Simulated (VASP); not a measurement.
Write the native input for VASP 6.6.1 that does the following.

- Task: relaxation of cell and atoms
- Functional: PBEsol
- Potentials or basis: VASP PAW PBE potentials, release 64 (S)
- Cutoff: 500 eV
- k mesh: 19 × 19 × 10
- Occupations: fermi-dirac, width 0.08 eV
- Spin: no spin polarisation
- Target pressure: 250 GPa
- Dipole correction: no
- Further INCAR settings: ALGO = Normal; EDIFF = 1e-07; IBRION = 2; EDIFFG = -0.005; NSW = 32; ISIF = 3

The structure of S lies in POSCAR:

```
S
1.0
    2.3201198630      0.0000000000      0.0000000000
   -1.1600599315      2.0092827412      0.0000000000
    0.0000000000      0.0000000000      3.2328375873
S
2
Direct
    0.3333333333      0.6666666667      0.2500000000
    0.6666666667      0.3333333333      0.7500000000
```

This isn't the form of S at room conditions, which is orthorhombic, of S8 rings.

These files were run (other wordings do the same):

INCAR

```
SYSTEM = S
PREC     = Accurate       ! precision mode
ENCUT    = 500            ! plane-wave cutoff, eV
EDIFF    = 1E-7           ! SCF threshold, eV
ISMEAR   = -1             ! smearing method
SIGMA    = 0.08           ! smearing width, eV
LREAL    = .False.        ! projectors in reciprocal space
LASPH    = .True.         ! aspherical terms in the spheres
NELM     = 120            ! most SCF steps
ALGO     = Normal         ! electronic algorithm
ISIF     = 3              ! what is computed and relaxed
LWAVE    = .False.        ! write WAVECAR
LCHARG   = .False.        ! write CHGCAR
GGA      = PS             ! functional
IBRION   = 2              ! ionic algorithm
NSW      = 32             ! ionic steps
EDIFFG   = -0.005         ! ionic threshold
PSTRESS  = 2500.0       
GGA_COMPAT= .False.      
NELMIN   = 4
```

KPOINTS

```
regular mesh
0
Gamma
  19 19 10
  0 0 0
```

Potentials or basis: VASP PAW PBE potentials, release 64 (S).

Launch:

```sh
$ cat potpaw_PBE.64/S/POTCAR > POTCAR
$ mpirun -np 1 vasp_std > vasp.out
```

It gave:

```
Relaxed volume                                             : 7.53 Å³/atom
Relaxed cell                                               : a = 2.319 Å, b = 2.319 Å, c = 3.233 Å, α = 90.00°, β = 90.00°, γ = 120.00°
Space group after relaxing (to 0.1 Å)                      : P6_3/mmc (No. 194)
Energy change on relaxing (the run minimises the enthalpy) : +13.8 meV/atom
Ionic steps                                                : 4
Pressure after relaxing                                    : 250.0 GPa
Band gap on the k mesh                                     : zero (bands 6 and 7 overlap by 10.85 eV)
```

Caveat: the cell is relaxed towards a set pressure, so the run minimises the enthalpy, not the energy; the PAW data sets were made with another functional, which shifts forces and pressure a little.

Run time: 49 s on 1 thread of Intel Xeon 8481C, on a shared host, peak memory 0.14 GiB.
